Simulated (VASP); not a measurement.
# HfSi (Pnma) in VASP: notebook, part 2 of 2

VASP 6.6.1.

## (3) Single point, PBEsol

This run uses another cell than the first one, of 16.88 Å³/atom.

INCAR

```
ALGO = Normal
EDIFF = 1E-6
ENCUT = 500
GGA = PS
GGA_COMPAT = F
ISIF = 2
ISMEAR = 0
LASPH = T
LCHARG = F
LREAL = F
LWAVE = F
NBANDS = 38
NELM = 120
PREC = Accurate
SIGMA = 0.1
```

KPOINTS

```
k-points
0
Gamma
  4 6 4
```

POSCAR

```
HfSi
1.0
    6.8623964900      0.0000000000      0.0000000000
    0.0000000000      3.7682256600      0.0000000000
    0.0000000000      0.0000000000      5.2234471500
Hf Si
4 4
Direct
    0.6751441400      0.2500000000      0.3743924000
    0.3248558600      0.7500000000      0.6256076000
    0.8248558600      0.7500000000      0.8743924000
    0.1751441400      0.2500000000      0.1256076000
    0.5431242300      0.2500000000      0.8608704700
    0.4568757700      0.7500000000      0.1391295300
    0.9568757700      0.7500000000      0.3608704700
    0.0431242300      0.2500000000      0.6391295300
```

Potentials or basis: VASP PAW PBE potentials, release 64 (Hf_pv, Si).

Started as:

```sh
cat potpaw_PBE.64/Hf_pv/POTCAR potpaw_PBE.64/Si/POTCAR > POTCAR
mpirun -np 1 vasp_std > vasp.out
```

OUTCAR:

```text
EDIFF = 1E-6
   ENCUT = 500
   GGA = PS
   ISIF = 2
   ISMEAR = 0
   LASPH = T
   LREAL = F
   NELM = 120
   PREC = Accurate

 ion  position               nearest neighbor table
   1  0.675  0.250  0.374-   5 2.70   7 2.70   7 2.70   6 2.70   6 2.70   5 2.83   8 2.88   2 3.32
                             2 3.32   3 3.38   3 3.38   3 3.38   3 3.38   4 3.67   4 3.67
   2  0.325  0.750  0.626-   6 2.70   8 2.70   8 2.70   5 2.70   5 2.70   6 2.83   7 2.88   1 3.32
                             1 3.32   4 3.38   4 3.38   4 3.38   4 3.38   3 3.67   3 3.67
   3  0.825  0.750  0.874-   7 2.70   5 2.70   5 2.70   8 2.70   8 2.70   7 2.83   6 2.88   4 3.32
                             4 3.32   1 3.38   1 3.38   1 3.38   1 3.38   2 3.67   2 3.67
   4  0.175  0.250  0.126-   8 2.70   6 2.70   6 2.70   7 2.70   7 2.70   8 2.83   5 2.88   3 3.32
[... 1211 lines left out ...]

 VOLUME and BASIS-vectors are now :
 -----------------------------------------------------------------------------
  energy-cutoff  :      500.00
  volume of cell :      135.07
      direct lattice vectors                 reciprocal lattice vectors
     6.862396490  0.000000000  0.000000000     0.145721688  0.000000000  0.000000000
     0.000000000  3.768225660  0.000000000     0.000000000  0.265376888  0.000000000
     0.000000000  0.000000000  5.223447150     0.000000000  0.000000000  0.191444456

 POSITION                                       TOTAL-FORCE (eV/Angst)
 -----------------------------------------------------------------------------------
      4.63311      0.94206      1.95562        -0.015938     -0.000000      0.025698
      2.22929      2.82617      3.26783         0.015938      0.000000     -0.025698
      5.66049      2.82617      4.56734         0.015938      0.000000      0.025698
      1.20191      0.94206      0.65610        -0.015938     -0.000000     -0.025698
      3.72713      0.94206      4.49671         0.027157      0.000000     -0.126803
      3.13526      2.82617      0.72674        -0.027157      0.000000      0.126803
      6.56646      2.82617      1.88499        -0.027157      0.000000     -0.126803
      0.29594      0.94206      3.33846         0.027157      0.000000      0.126803
 -----------------------------------------------------------------------------------
    total drift:                                0.000000     -0.000000      0.000000

  FREE ENERGIE OF THE ION-ELECTRON SYSTEM (eV)
  ---------------------------------------------------
  free  energy   TOTEN  =       -72.2367561413 eV

  energy  without entropy=      -72.2326005805  energy(sigma->0) =      -72.23467836
```

OSZICAR:

```text
N       E                     dE             d eps       ncg     rms          rms(c)
DAV:   1     0.209167700283E+03    0.20917E+03   -0.28074E+04  2752   0.133E+03
DAV:   2    -0.613356302449E+02   -0.27050E+03   -0.26150E+03  3248   0.318E+02
DAV:   3    -0.750641737193E+02   -0.13729E+02   -0.13451E+02  3496   0.483E+01
DAV:   4    -0.753228319158E+02   -0.25866E+00   -0.25764E+00  3448   0.708E+00
DAV:   5    -0.753260846748E+02   -0.32528E-02   -0.32507E-02  3410   0.792E-01    0.935E+01
DAV:   6    -0.725749617225E+02    0.27511E+01   -0.71635E+00  3174   0.901E+00    0.578E+01
DAV:   7    -0.723665450669E+02    0.20842E+00   -0.38352E+00  3484   0.741E+00    0.715E+00
DAV:   8    -0.722368488641E+02    0.12970E+00   -0.76374E-01  3062   0.299E+00    0.111E+00
DAV:   9    -0.722371278512E+02   -0.27899E-03   -0.34711E-02  3490   0.811E-01    0.723E-01
DAV:  10    -0.722367637293E+02    0.36412E-03   -0.25075E-03  3360   0.157E-01    0.413E-01
DAV:  11    -0.722367605125E+02    0.32169E-05   -0.24400E-04  3394   0.543E-02    0.908E-02
DAV:  12    -0.722367558655E+02    0.46470E-05   -0.10232E-05  3310   0.135E-02    0.247E-02
DAV:  13    -0.722367561413E+02   -0.27576E-06   -0.11497E-06  2142   0.460E-03
   1 F= -.72236756E+02 E0= -.72234678E+02  d E =-.415556E-02
```

stdout:

```text
POSCAR found type information on POSCAR HfSi
 POSCAR found :  2 types and       8 ions
 scaLAPACK will be used
 -----------------------------------------------------------------------------
|                                                                             |
|                                                                             |
|     You enforced a specific xc type in the INCAR file but a different       |
|     I HOPE YOU KNOW WHAT YOU ARE DOING!                                     |
|                                                                             |
 -----------------------------------------------------------------------------

 LDA part: xc-table for (Slater+PW92), standard interpolation
 POSCAR, INCAR and KPOINTS ok, starting setup
 FFT: planning ... GRIDC
 FFT: planning ... GRID_SOFT
 FFT: planning ... GRID
 WAVECAR not read
 entering main loop
```

Run time: 3.3 min. Hardware: 1 thread of Intel Xeon 8481C, shared host; peak memory 0.3 GiB.

What came out:

```
Free energy            : -72.2368 eV
Pressure               : -1.9 GPa
Largest force          : 0.130 eV/Å
Band gap on the k mesh : zero (bands 28 and 29 overlap by 0.45 eV)
```

Forces on the atoms (eV/Å):
```
Hf  -0.016  0.000  0.026
Hf   0.016  0.000 -0.026
Hf   0.016  0.000  0.026
Hf  -0.016  0.000 -0.026
Si   0.027  0.000 -0.127
Si  -0.027  0.000  0.127
Si  -0.027  0.000 -0.127
Si   0.027  0.000  0.127
```

Caveat: the PAW data sets were made with another functional, which shifts forces and pressure a little; spin-orbit coupling is left out, which moves the levels of the heavy elements.
